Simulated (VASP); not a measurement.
# WSeS in VASP: single point with PBEsol

Aim: the single point of WSeS with PBEsol.

Everything below comes from runs of VASP 6.6.1. Logs are shortened: lines on timing, memory, paths and dates and some standing lists are left out, and cuts for length are marked.

### 1 The cell of the first run

The cell holds a slab with vacuum, 3 atoms: a = 3.205 Å, b = 3.205 Å, c = 25.000 Å, α = 90.00°, β = 90.00°, γ = 120.00°.

### 2 Single point, PBEsol

The input, INCAR:

```
SYSTEM = WSeS
PREC = Accurate
ENCUT = 400
EDIFF = 1E-6
ISMEAR = 0
SIGMA = 0.04
LREAL = .FALSE.
LASPH = .TRUE.
NELM = 120
ALGO = Normal
ISIF = 2
LWAVE = .FALSE.
LCHARG = .FALSE.
LDIPOL = .TRUE.
IDIPOL = 3
DIPOL = 0.5 0.5 0.633
GGA = PS
NBANDS = 20
GGA_COMPAT = .FALSE.
NELMDL = -8
```

The input, KPOINTS:

```
Automatic mesh
0
G
  12 12 1
  0 0 0
```

The input, POSCAR:

```
WSeS
1.0
    3.2049874528      0.0000000000      0.0000000000
   -1.6024937264      2.7756005529      0.0000000000
    0.0000000000      0.0000000000     25.0000000000
S W Se
1 1 1
Direct
    0.0000000000      0.0000000000      0.5696846513
    0.3333333333      0.6666666667      0.6310670417
    0.0000000000      0.0000000000      0.6993630157
```

Potentials or basis: VASP PAW PBE potentials, release 64 (S, W_sv, Se).

Command:

```sh
$ cat potpaw_PBE.64/S/POTCAR potpaw_PBE.64/W_sv/POTCAR potpaw_PBE.64/Se/POTCAR > POTCAR
$ mpirun -np 1 vasp_std > vasp.out
```

OUTCAR:

```text
SYSTEM = WSeS
   PREC = Accurate
   ENCUT = 400
   EDIFF = 1E-6
   ISMEAR = 0
   LREAL = .FALSE.
   LASPH = .TRUE.
   NELM = 120
   ISIF = 2
   GGA = PS
   NELMDL = -8

 ion  position               nearest neighbor table
   1  0.000  0.000  0.570-   2 2.40   2 2.40   2 2.40
   2  0.333  0.667  0.631-   1 2.40   1 2.40   1 2.40   3 2.52   3 2.52   3 2.52
   3  0.000  0.000  0.699-   2 2.52   2 2.52   2 2.52

  LATTYP: Found a hexagonal cell.
 ALAT       =     3.2049874528
 C/A-ratio  =     7.8003425499

  Lattice vectors:

 A1 = (   3.2049874528,   0.0000000000,   0.0000000000)
 A2 = (  -1.6024937264,   2.7756005529,   0.0000000000)
 A3 = (   0.0000000000,   0.0000000000,  25.0000000000)

Analysis of symmetry for initial positions (statically):
=====================================================================
 Subroutine PRICEL returns:
 Original cell was already a primitive cell.

 Routine SETGRP: Setting up the symmetry group for a
 hexagonal supercell.

 Subroutine GETGRP returns: Found  6 space group operations
 (whereof  6 operations were pure point group operations)
 out of a pool of 24 trial point group operations.

The static configuration has the point symmetry C_3v.

Analysis of symmetry for dynamics (positions and initial velocities):
=====================================================================
 Subroutine PRICEL returns:
 Original cell was already a primitive cell.

 Routine SETGRP: Setting up the symmetry group for a
 hexagonal supercell.

 Subroutine GETGRP returns: Found  6 space group operations
 (whereof  6 operations were pure point group operations)
 out of a pool of 24 trial point group operations.

The dynamic configuration has the point symmetry C_3v.

 Subroutine INISYM returns: Found  6 space group operations
 (whereof  6 operations are pure point group operations),
 and found     1 'primitive' translations

----------------------------------------------------------------------------------------

                                     Primitive cell

  volume of cell :     222.3941

  direct lattice vectors                    reciprocal lattice vectors
     3.204987453  0.000000000  0.000000000     0.312013702  0.180141195  0.000000000
    -1.602493726  2.775600553  0.000000000     0.000000000  0.360282390  0.000000000
     0.000000000  0.000000000 25.000000000     0.000000000  0.000000000  0.040000000

  length of vectors
     3.204987453  3.204987453 25.000000000     0.360282390  0.360282390  0.040000000

  position of ions in fractional coordinates (direct lattice)
     0.000000000  0.000000000  0.569684651
     0.333333333  0.666666667  0.631067042
     0.000000000  0.000000000  0.699363016

  ion indices of the primitive-cell ions
   primitive index   ion index
                 1           1
                 2           2
                 3           3

----------------------------------------------------------------------------------------

 KPOINTS: Automatic mesh

Automatic generation of k-mesh.
 Grid dimensions read from file:
 generate k-points for:   12   12    1

 Generating k-lattice:

  Cartesian coordinates                     Fractional coordinates (reciprocal lattice)
     0.026001142  0.015011766  0.000000000     0.083333333  0.000000000  0.000000000
     0.000000000  0.030023532  0.000000000     0.000000000  0.083333333  0.000000000
     0.000000000  0.000000000  0.040000000     0.000000000  0.000000000  1.000000000

  Length of vectors
     0.030023532  0.030023532  0.040000000

  Shift w.r.t. Gamma in fractional coordinates (k-lattice)
     0.000000000  0.000000000  0.000000000

 Subroutine IBZKPT returns following result:
 ===========================================

 Found     19 irreducible k-points:

 Following reciprocal coordinates:
            Coordinates               Weight
  0.000000  0.000000  0.000000      1.000000
  0.083333  0.000000  0.000000      6.000000
  0.166667  0.000000  0.000000      6.000000
  0.250000  0.000000  0.000000      6.000000
  0.333333  0.000000  0.000000      6.000000
  0.416667  0.000000  0.000000      6.000000
[... 11 lines left out ...]
  0.333333  0.250000  0.000000     12.000000
  0.333333  0.333333  0.000000      2.000000
   k-points           NKPTS =     19   k-points in BZ     NKDIM =     19   number of bands    NBANDS=     20
   number of dos      NEDOS =    301   number of ions     NIONS =      3
   total plane-waves  NPLWV =  96768
   dimension x,y,z NGX =    24 NGY =   24 NGZ =  168
   dimension x,y,z NGXF=    48 NGYF=   48 NGZF=  336
   ions per type =               1   1   1
   NGX,Y,Z   is equivalent  to a cutoff of  12.45, 12.45, 11.17 a.u.
   NGXF,Y,Z  is equivalent  to a cutoff of  24.90, 24.90, 22.34 a.u.
 SYSTEM =  WSeS
   PREC   = accura    normal or accurate (medium, high low for compatibility)
   ISTART =      0    job   : 0-new  1-cont  2-samecut
   ICHARG =      2    charge: 1-file 2-atom 10-const
   ISPIN  =      1    spin polarized calculation?
   LNONCOLLINEAR =      F non collinear calculations
   LSORBIT =      F    spin-orbit coupling
   LASPH  =      T    aspherical Exc in radial PAW
   ENCUT  =  400.0 eV  29.40 Ry    5.42 a.u.   5.23  5.23 40.77*2*pi/ulx,y,z
   NELM   =    120;   NELMIN=  2; NELMDL= -8     # of ELM steps
   EDIFF  = 0.1E-05   stopping-criterion for ELM
   LREAL  =      F    real-space projection
   EDIFFG = 0.1E-04   stopping-criterion for IOM
   NSW    =      0    number of steps for IOM
   IBRION =     -1    ionic relax: 0-MD 1-quasi-New 2-CG
   NFREE  =      0    steps in history (QN), initial steepest desc. (CG)
   ISIF   =      2    stress and relaxation
   ISYM   =      2    0-nonsym 1-usesym 2-fastsym
   POTIM  = 0.5000    time-step for ionic-motion
   TEBEG  =    0.0;   TEEND  =   0.0 temperature during run
   PSTRESS=    0.0 pullay stress
   NELECT =      26.0000    total number of electrons
   NUPDOWN=      -1.0000    fix difference up-down
   EMIN   =  10.00;   EMAX   =-10.00  energy-range for DOS
   EFERMI =   0.00;   METHOD = LEGACY
   ISMEAR =     0;   SIGMA  =   0.04  broadening in eV -4-tet -1-fermi 0-gaus
   EFERMI_NEDOS =   21; number of points for ismear=-14 and -15
   IALGO  =     38    algorithm
   IMIX   =      4    mixing-type and parameters
     AMIX     =   0.40;   BMIX     =  1.00
     AMIX_MAG =   1.60;   BMIX_MAG =  1.00
  volume/ion in A,a.u.               =      74.13       500.26
  Fermi-wavevector in a.u.,A,eV,Ry     =   0.800494  1.512715  8.718490  0.640791
  Thomas-Fermi vector in A             =   1.907801
   LORBIT       =      0    0 simple, 1 ext, 2 COOP (PROOUT), +10 PAW based schemes
   GGA     = PS    functional components
   LHFCALC =     F    Hartree Fock is set to
   AEXX    =    0.0000 exact exchange contribution
   IVDW    =     0    specifies the selected vdW correction
   LEPSILON=     F    determine dielectric tensor
   LRPA    =     F    only Hartree local field effects (RPA)
 non-spin polarized calculation
 Gauss-broadening in eV      SIGMA  =   0.04
  energy-cutoff  :      400.00
  volume of cell :      222.39
 maximum number of plane-waves:      4068
 NGX is ok and might be reduce to    24
   NGX = 11   NGY = 11   NGZ = 81

 dipolmoment           0.000000      0.000000      0.000019 electrons x Angstroem

 number of electron      26.0000002 magnetization

 dipolmoment           0.000000      0.000000     -0.033392 electrons x Angstroem

 Free energy of the ion-electron system (eV)
  ---------------------------------------------------
  ext. energy  EPLUGINS =         0.00000000
  ---------------------------------------------------
  free energy    TOTEN  =       -24.21273485 eV

  energy without entropy =      -24.21273485  energy(sigma->0) =      -24.21273485

 E-fermi :  -2.1535     XC(G=0):  -3.1933

 val. band max:       -2.4556316099   @ k =   0.3333   0.3333   0.0000
 cond. band min:      -0.6340171772   @ k =   0.1667   0.1667   0.0000
 fundamental gap:      1.8216144327
 Fermi energy:        -2.1535281004

 k-point     1 :       0.0000    0.0000    0.0000
  band No.  band energies     occupation
      1     -76.3482      2.00000
      2     -40.6231      2.00000
      3     -40.4458      2.00000
      4     -40.4458      2.00000
      5     -17.3836      2.00000
      6     -15.8124      2.00000
[... 12 lines left out ...]
     19       2.8033      0.00000
     20       3.0059      0.00000

 k-point     2 :       0.0833    0.0000    0.0000
  band No.  band energies     occupation
      1     -76.3471      2.00000
      2     -40.6192      2.00000
      3     -40.4671      2.00000
      4     -40.4507      2.00000
      5     -17.2690      2.00000
      6     -15.7607      2.00000
[... 12 lines left out ...]
     19       3.0770      0.00000
     20       3.1460      0.00000

 k-point     3 :       0.1667    0.0000    0.0000
  band No.  band energies     occupation
      1     -76.3443      2.00000
      2     -40.6084      2.00000
      3     -40.5250      2.00000
      4     -40.4643      2.00000
      5     -16.9409      2.00000
      6     -15.6138      2.00000
[... 12 lines left out ...]
     19       3.5302      0.00000
     20       3.5683      0.00000

 k-point     4 :       0.2500    0.0000    0.0000
  band No.  band energies     occupation
      1     -76.3405      2.00000
      2     -40.6033      2.00000
      3     -40.5935      2.00000
      4     -40.4827      2.00000
      5     -16.4474      2.00000
      6     -15.3969      2.00000
[... 314 lines left out ...]
 k-point    18 :       0.3333    0.2500    0.0000
  band No.  band energies     occupation
      1     -76.3315      2.00000
      2     -40.7029      2.00000
      3     -40.6095      2.00000
      4     -40.5585      2.00000
      5     -14.9588      2.00000
      6     -14.7379      2.00000
[... 12 lines left out ...]
     19       5.0788      0.00000
     20       6.4217      0.00000

 k-point    19 :       0.3333    0.3333    0.0000
  band No.  band energies     occupation
      1     -76.3309      2.00000
      2     -40.6784      2.00000
      3     -40.6471      2.00000
      4     -40.5565      2.00000
      5     -14.8633      2.00000
      6     -14.6847      2.00000
[... 12 lines left out ...]
     19       4.4474      0.00000
     20       6.7133      0.00000

------------------------ aborting loop because EDIFF is reached ----------------------------------------

 vacuum level on the upper side and lower side of the slab       (xc-potential included)        -0.343         0.322

  FORCE on cell =-STRESS in cart. coord.  units (eV):
  Direction    XX          YY          ZZ          XY          YZ          ZX
  --------------------------------------------------------------------------------------
  -------------------------------------------------------------------------------------
  Total        0.1324245      0.1324245      0.0903814     -0.0000000     -0.0000000      0.0000000
  in kB        0.9540161      0.9540161      0.6511282     -0.0000000     -0.0000000      0.0000000
  external PRESSURE =       0.8530534 kB  Pullay stress =       0.0000000 kB

 VOLUME and BASIS-vectors are now :
 -----------------------------------------------------------------------------
  energy-cutoff  :      400.00
  volume of cell :      222.39
      direct lattice vectors                 reciprocal lattice vectors
     3.204987453  0.000000000  0.000000000     0.312013702  0.180141195  0.000000000
    -1.602493726  2.775600553  0.000000000     0.000000000  0.360282390  0.000000000
     0.000000000  0.000000000 25.000000000     0.000000000  0.000000000  0.040000000

 POSITION                                       TOTAL-FORCE (eV/Angst)
 -----------------------------------------------------------------------------------
      0.00000      0.00000     14.24212        -0.000000      0.000000     -0.015584
     -0.00000      1.85040     15.77668         0.000000     -0.000000     -0.039557
      0.00000      0.00000     17.48408        -0.000000      0.000000      0.055140
 -----------------------------------------------------------------------------------
    total drift:                                0.000000      0.000000      0.000498

  FREE ENERGIE OF THE ION-ELECTRON SYSTEM (eV)
  ---------------------------------------------------
  free  energy   TOTEN  =       -24.2127348541 eV

  energy  without entropy=      -24.2127348541  energy(sigma->0) =      -24.21273485

 vacuum level on the upper side and lower side of the slab         2.587         3.281
```

Wall time 3.6 min (1 thread of Intel Xeon 8259CL, shared host); peak memory 0.33 GiB.

What came out:

| Item | Value |
| --- | --- |
| Free energy | -24.2127 eV |
| Largest force | 0.055 eV/Å |
| Band gap on the k mesh | 1.82 eV (least direct gap 1.84 eV) |

Forces in eV/Å, atoms in the order of the input:
```
S    0.000  0.000 -0.016
W    0.000  0.000 -0.040
Se   0.000  0.000  0.055
```

Caveat: the PAW data sets were made with another functional, which shifts forces and pressure a little; spin-orbit coupling is left out, which moves the levels of the heavy elements.
